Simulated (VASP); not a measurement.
# Be5Te2 (P4mm) in VASP: single point with PBE

Aim: the single point of Be5Te2 with PBE.

Program: VASP 6.6.1. These are calculated values, not measurements. Logs are shortened: lines on timing, memory, paths and dates and some standing lists are left out, and cuts for length are marked.

## (1) The cell of the first run

It takes space group P4mm (No. 99, tetragonal). Conventional cell: a = 5.278 Å, b = 5.278 Å, c = 4.398 Å, α = 90.00°, β = 90.00°, γ = 90.00°. Within 2.8 Å of Be (site symmetry m) lie 3 Be at 2.15 to 2.24 Å and 2 Te at 2.46 to 2.47 Å. Be (site symmetry 4mm) has 4 Te at 2.95 Å and 8 Be at 3.00 Å within 3.9 Å. Within 3.2 Å of Te (site symmetry 2mm) lie 6 Be at 2.46 to 2.95 Å.

The cell was generated, and may not be a known phase.

## (2) Single point, PBE

Contents of INCAR:

```
  PREC = Accurate
  ENCUT = 600
  EDIFF = 1E-6
  ISMEAR = 0
  SIGMA = 0.2
  LREAL = False
  LASPH = True
  NELM = 120
  ALGO = Normal
  ISIF = 2
  LWAVE = False
  LCHARG = False
  GGA = PE
  NBANDS = 20
  GGA_COMPAT = False
```

Contents of KPOINTS:

```
regular mesh
0
Gamma
  3 3 4
```

Contents of POSCAR:

```
Be5Te2
1.0
    5.2782412188      0.0000000000      0.0000000000
    0.0000000000      5.2782412188      0.0000000000
    0.0000000000      0.0000000000      4.3975284019
Be Te
5 2
Direct
    0.2881744680      0.0000000000      0.4300520953
    0.7118255320      0.0000000000      0.4300520953
    0.0000000000      0.2881744680      0.4300520953
    0.0000000000      0.7118255320      0.4300520953
    0.5000000000      0.5000000000      0.2273952223
    0.5000000000      0.0000000000     -0.0716066167
    0.0000000000      0.5000000000     -0.0716066167
```

Potentials or basis: VASP PAW PBE potentials, release 64 (Be, Te).

The run is started by

```sh
cat potpaw_PBE.64/Be/POTCAR potpaw_PBE.64/Te/POTCAR > POTCAR
mpirun -np 1 vasp_std > vasp.out
```

OUTCAR:

```text
PREC = Accurate
   ENCUT = 600
   EDIFF = 1E-6
   ISMEAR = 0
   LREAL = False
   LASPH = True
   NELM = 120
   ISIF = 2
   GGA = PE

 ion  position               nearest neighbor table
   1  0.288  0.000  0.430-   3 2.15   4 2.15   2 2.24   6 2.46   6 2.47
   2  0.712  0.000  0.430-   3 2.15   4 2.15   1 2.24   6 2.46   6 2.47
   3  0.000  0.288  0.430-   1 2.15   2 2.15   4 2.24   7 2.46   7 2.47
   4  0.000  0.712  0.430-   1 2.15   2 2.15   3 2.24   7 2.46   7 2.47
   5  0.500  0.500  0.227-   6 2.95   7 2.95   6 2.95   7 2.95
   6  0.500  0.000  0.928-   1 2.46   2 2.46   1 2.47   2 2.47   5 2.95   5 2.95
   7  0.000  0.500  0.928-   3 2.46   4 2.46   3 2.47   4 2.47   5 2.95   5 2.95

  LATTYP: Found a simple tetragonal cell.
 ALAT       =     5.2782412188
 C/A-ratio  =     0.8331427496

  Lattice vectors:

 A1 = (   5.2782412188,   0.0000000000,   0.0000000000)
 A2 = (   0.0000000000,   5.2782412188,   0.0000000000)
 A3 = (   0.0000000000,   0.0000000000,   4.3975284019)

Analysis of symmetry for initial positions (statically):
=====================================================================
 Subroutine PRICEL returns:
 Original cell was already a primitive cell.

 Routine SETGRP: Setting up the symmetry group for a
 simple tetragonal supercell.

 Subroutine GETGRP returns: Found  8 space group operations
 (whereof  8 operations were pure point group operations)
 out of a pool of 16 trial point group operations.

The static configuration has the point symmetry C_4v.

Analysis of symmetry for dynamics (positions and initial velocities):
=====================================================================
 Subroutine PRICEL returns:
 Original cell was already a primitive cell.

 Routine SETGRP: Setting up the symmetry group for a
 simple tetragonal supercell.

 Subroutine GETGRP returns: Found  8 space group operations
 (whereof  8 operations were pure point group operations)
 out of a pool of 16 trial point group operations.

The dynamic configuration has the point symmetry C_4v.

 Subroutine INISYM returns: Found  8 space group operations
 (whereof  8 operations are pure point group operations),
 and found     1 'primitive' translations

----------------------------------------------------------------------------------------

                                     Primitive cell

  volume of cell :     122.5144

  direct lattice vectors                    reciprocal lattice vectors
     5.278241219  0.000000000  0.000000000     0.189457048  0.000000000  0.000000000
     0.000000000  5.278241219  0.000000000     0.000000000  0.189457048  0.000000000
     0.000000000  0.000000000  4.397528402     0.000000000  0.000000000  0.227400464

  length of vectors
     5.278241219  5.278241219  4.397528402     0.189457048  0.189457048  0.227400464

  position of ions in fractional coordinates (direct lattice)
     0.288174468  0.000000000  0.430052095
     0.711825532  0.000000000  0.430052095
     0.000000000  0.288174468  0.430052095
     0.000000000  0.711825532  0.430052095
     0.500000000  0.500000000  0.227395222
     0.500000000  0.000000000  0.928393383
     0.000000000  0.500000000  0.928393383

  ion indices of the primitive-cell ions
   primitive index   ion index
                 1           1
                 2           2
                 3           3
                 4           4
                 5           5
                 6           6
                 7           7

----------------------------------------------------------------------------------------

 KPOINTS: regular mesh

Automatic generation of k-mesh.
 Grid dimensions read from file:
 generate k-points for:    3    3    4

 Generating k-lattice:

  Cartesian coordinates                     Fractional coordinates (reciprocal lattice)
     0.063152349  0.000000000  0.000000000     0.333333333  0.000000000  0.000000000
     0.000000000  0.063152349  0.000000000     0.000000000  0.333333333  0.000000000
     0.000000000  0.000000000  0.056850116     0.000000000  0.000000000  0.250000000

  Length of vectors
     0.063152349  0.063152349  0.056850116

  Shift w.r.t. Gamma in fractional coordinates (k-lattice)
     0.000000000  0.000000000  0.000000000

 Subroutine IBZKPT returns following result:
 ===========================================

 Found      9 irreducible k-points:

 Following reciprocal coordinates:
            Coordinates               Weight
  0.000000  0.000000  0.000000      1.000000
  0.333333  0.000000  0.000000      4.000000
  0.333333  0.333333  0.000000      4.000000
  0.000000  0.000000  0.250000      2.000000
  0.333333  0.000000  0.250000      8.000000
  0.333333  0.333333  0.250000      8.000000
  0.000000  0.000000  0.500000      1.000000
  0.333333  0.000000  0.500000      4.000000
  0.333333  0.333333  0.500000      4.000000
   k-points           NKPTS =      9   k-points in BZ     NKDIM =      9   number of bands    NBANDS=     20
   number of dos      NEDOS =    301   number of ions     NIONS =      7
   total plane-waves  NPLWV =  63504
   dimension x,y,z NGX =    42 NGY =   42 NGZ =   36
   dimension x,y,z NGXF=    84 NGYF=   84 NGZF=   72
   ions per type =               5   2
   NGX,Y,Z   is equivalent  to a cutoff of  13.23, 13.23, 13.61 a.u.
   NGXF,Y,Z  is equivalent  to a cutoff of  26.46, 26.46, 27.22 a.u.
 SYSTEM =  unknown system
   PREC   = accura    normal or accurate (medium, high low for compatibility)
   ISTART =      0    job   : 0-new  1-cont  2-samecut
   ICHARG =      2    charge: 1-file 2-atom 10-const
   ISPIN  =      1    spin polarized calculation?
   LNONCOLLINEAR =      F non collinear calculations
   LSORBIT =      F    spin-orbit coupling
   LASPH  =      T    aspherical Exc in radial PAW
   ENCUT  =  600.0 eV  44.10 Ry    6.64 a.u.  10.54 10.54  8.78*2*pi/ulx,y,z
   NELM   =    120;   NELMIN=  2; NELMDL= -5     # of ELM steps
   EDIFF  = 0.1E-05   stopping-criterion for ELM
   LREAL  =      F    real-space projection
   EDIFFG = 0.1E-04   stopping-criterion for IOM
   NSW    =      0    number of steps for IOM
   IBRION =     -1    ionic relax: 0-MD 1-quasi-New 2-CG
   NFREE  =      0    steps in history (QN), initial steepest desc. (CG)
   ISIF   =      2    stress and relaxation
   ISYM   =      2    0-nonsym 1-usesym 2-fastsym
   POTIM  = 0.5000    time-step for ionic-motion
   TEBEG  =    0.0;   TEEND  =   0.0 temperature during run
   PSTRESS=    0.0 pullay stress
   NELECT =      22.0000    total number of electrons
   NUPDOWN=      -1.0000    fix difference up-down
   EMIN   =  10.00;   EMAX   =-10.00  energy-range for DOS
   EFERMI =   0.00;   METHOD = LEGACY
   ISMEAR =     0;   SIGMA  =   0.20  broadening in eV -4-tet -1-fermi 0-gaus
   EFERMI_NEDOS =   21; number of points for ismear=-14 and -15
   IALGO  =     38    algorithm
   IMIX   =      4    mixing-type and parameters
     AMIX     =   0.40;   BMIX     =  1.00
     AMIX_MAG =   1.60;   BMIX_MAG =  1.00
  volume/ion in A,a.u.               =      17.50       118.11
  Fermi-wavevector in a.u.,A,eV,Ry     =   0.923606  1.745362 11.606420  0.853048
  Thomas-Fermi vector in A             =   2.049261
   LORBIT       =      0    0 simple, 1 ext, 2 COOP (PROOUT), +10 PAW based schemes
   GGA     = PE    functional components
   LHFCALC =     F    Hartree Fock is set to
   AEXX    =    0.0000 exact exchange contribution
   IVDW    =     0    specifies the selected vdW correction
   LEPSILON=     F    determine dielectric tensor
   LRPA    =     F    only Hartree local field effects (RPA)
 non-spin polarized calculation
 Gauss-broadening in eV      SIGMA  =   0.20
  energy-cutoff  :      600.00
  volume of cell :      122.51
 maximum number of plane-waves:      4109
 NGX is ok and might be reduce to    42

 number of electron      22.0000001 magnetization

 Free energy of the ion-electron system (eV)
  ---------------------------------------------------
  ext. energy  EPLUGINS =         0.00000000
  ---------------------------------------------------
  free energy    TOTEN  =       -19.49549455 eV

  energy without entropy =      -19.45387909  energy(sigma->0) =      -19.47468682

 E-fermi :   5.4036     XC(G=0):  -9.3233

 val. band max:        5.2346299415   @ k =   0.0000   0.0000   0.0000
 cond. band min:       5.4391071144   @ k =   0.3333   0.3333   0.5000
 fundamental gap:      0.2044771729
 Fermi energy:         5.4036084050

 k-point     1 :       0.0000    0.0000    0.0000
  band No.  band energies     occupation
      1      -7.4919      2.00000
      2      -5.9434      2.00000
      3       0.2193      2.00000
      4       0.2193      2.00000
      5       0.2903      2.00000
      6       1.3214      2.00000
[... 12 lines left out ...]
     19      10.6789      0.00000
     20      10.6796      0.00000

 k-point     2 :       0.3333    0.0000    0.0000
  band No.  band energies     occupation
      1      -7.1598      2.00000
      2      -6.3930      2.00000
      3       0.0949      2.00000
      4       0.6169      2.00000
      5       0.7481      2.00000
      6       1.1226      2.00000
[... 12 lines left out ...]
     19       9.8260      0.00000
     20      10.1867      0.00000

 k-point     3 :       0.3333    0.3333    0.0000
  band No.  band energies     occupation
      1      -6.9329      2.00000
      2      -6.5340      2.00000
      3      -0.9137      2.00000
      4      -0.3637      2.00000
      5       0.9324      2.00000
      6       1.3585      2.00000
[... 12 lines left out ...]
     19      10.3135      0.00000
     20      10.3433      0.00000

 k-point     4 :       0.0000    0.0000    0.2500
  band No.  band energies     occupation
      1      -7.2757      2.00000
      2      -5.7602      2.00000
      3      -1.6412      2.00000
      4       0.4350      2.00000
      5       0.5936      2.00000
      6       0.5936      2.00000
[... 12 lines left out ...]
     19       9.3334      0.00000
     20      10.8286      0.00000

 k-point     5 :       0.3333    0.0000    0.2500
  band No.  band energies     occupation
      1      -6.9485      2.00000
      2      -6.1975      2.00000
      3      -1.2659      2.00000
      4      -0.3116      2.00000
      5       0.7149      2.00000
      6       1.1173      2.00000
[... 12 lines left out ...]
     19      10.1327      0.00000
     20      10.9792      0.00000

 k-point     6 :       0.3333    0.3333    0.2500
  band No.  band energies     occupation
      1      -6.7273      2.00000
      2      -6.3380      2.00000
      3      -0.9896      2.00000
      4      -0.4810      2.00000
      5      -0.3452      2.00000
      6       0.1534      2.00000
[... 12 lines left out ...]
     19      10.5149      0.00000
     20      10.9927      0.00000

 k-point     7 :       0.0000    0.0000    0.5000
  band No.  band energies     occupation
      1      -7.0085      2.00000
      2      -5.5434      2.00000
      3      -2.7111      2.00000
      4      -0.5670      2.00000
      5       1.2338      2.00000
      6       1.2338      2.00000
[... 12 lines left out ...]
     19      11.0888      0.00000
     20      11.3829      0.00000

 k-point     8 :       0.3333    0.0000    0.5000
  band No.  band energies     occupation
      1      -6.6891      2.00000
      2      -5.9624      2.00000
      3      -2.3088      2.00000
      4      -1.2710      2.00000
      5       1.5193      2.00000
      6       1.7382      2.00000
[... 12 lines left out ...]
     19      11.2731      0.00000
     20      11.6813      0.00000

 k-point     9 :       0.3333    0.3333    0.5000
  band No.  band energies     occupation
      1      -6.4771      2.00000
      2      -6.1022      2.00000
      3      -1.9768      2.00000
      4      -1.3755      2.00000
      5       0.3529      2.00000
      6       0.8565      2.00000
[... 12 lines left out ...]
     19      11.1887      0.00000
     20      11.3459      0.00000

------------------------ aborting loop because EDIFF is reached ----------------------------------------

  FORCE on cell =-STRESS in cart. coord.  units (eV):
  Direction    XX          YY          ZZ          XY          YZ          ZX
  --------------------------------------------------------------------------------------
  -------------------------------------------------------------------------------------
  Total       -0.0942350     -0.0942350      0.2119482      0.0000000     -0.0000000      0.0000000
  in kB       -1.2323548     -1.2323548      2.7717446      0.0000000     -0.0000000      0.0000000
  external PRESSURE =       0.1023450 kB  Pullay stress =       0.0000000 kB

 VOLUME and BASIS-vectors are now :
 -----------------------------------------------------------------------------
  energy-cutoff  :      600.00
  volume of cell :      122.51
      direct lattice vectors                 reciprocal lattice vectors
     5.278241219  0.000000000  0.000000000     0.189457048  0.000000000  0.000000000
     0.000000000  5.278241219  0.000000000     0.000000000  0.189457048  0.000000000
     0.000000000  0.000000000  4.397528402     0.000000000  0.000000000  0.227400464

 POSITION                                       TOTAL-FORCE (eV/Angst)
 -----------------------------------------------------------------------------------
      1.52105      0.00000      1.89117         0.008329     -0.000000      0.002945
      3.75719      0.00000      1.89117        -0.008329     -0.000000      0.002945
      0.00000      1.52105      1.89117        -0.000000      0.008329      0.002945
      0.00000      3.75719      1.89117        -0.000000     -0.008329      0.002945
      2.63912      2.63912      0.99998        -0.000000     -0.000000      0.001259
      2.63912      0.00000      4.08264        -0.000000     -0.000000     -0.006520
      0.00000      2.63912      4.08264        -0.000000     -0.000000     -0.006520
 -----------------------------------------------------------------------------------
    total drift:                               -0.000000      0.000000      0.000098

  FREE ENERGIE OF THE ION-ELECTRON SYSTEM (eV)
  ---------------------------------------------------
  free  energy   TOTEN  =       -19.4954945499 eV

  energy  without entropy=      -19.4538790891  energy(sigma->0) =      -19.47468682
```

Run time: 16 s. Hardware: 1 thread of Intel Xeon (Emerald Rapids), shared host; peak memory 0.25 GiB.

What came out:

```
Free energy            : -19.4955 eV
Pressure               : 0.0 GPa
Largest force          : 0.009 eV/Å
Band gap on the k mesh : zero (bands 11 and 12 overlap by 0.75 eV)
```

Forces on the atoms (eV/Å):
```
Be   0.008  0.000  0.003
Be  -0.008  0.000  0.003
Be   0.000  0.008  0.003
Be   0.000 -0.008  0.003
Be   0.000  0.000  0.001
Te   0.000  0.000 -0.007
Te   0.000  0.000 -0.007
```

Stress tensor (GPa, compression positive):
```
-0.12  0.00  0.00
 0.00 -0.12  0.00
 0.00  0.00  0.28
```

Levels at points of the mesh, in eV from the Fermi level:
```tsv
k point	band 9	band 10	band 11	band 12	band 13	band 14
(0.00, 0.00, 0.00)	-1.49	-1.49	-0.41	-0.17	0.44	1.40
(0.00, 0.00, 0.50)	-2.41	-1.03	-1.03	-0.26	0.94	0.98
```

Caveat: the k points lie up to 0.40 Å⁻¹ apart, too coarse for converged energies and pressures of a metal; semilocal functionals underestimate gaps, and a narrow one can read as zero; spin-orbit coupling is left out, which moves the levels of the heavy elements.

The gap in the log of VASP goes by the Fermi energy; the results here count the filled bands.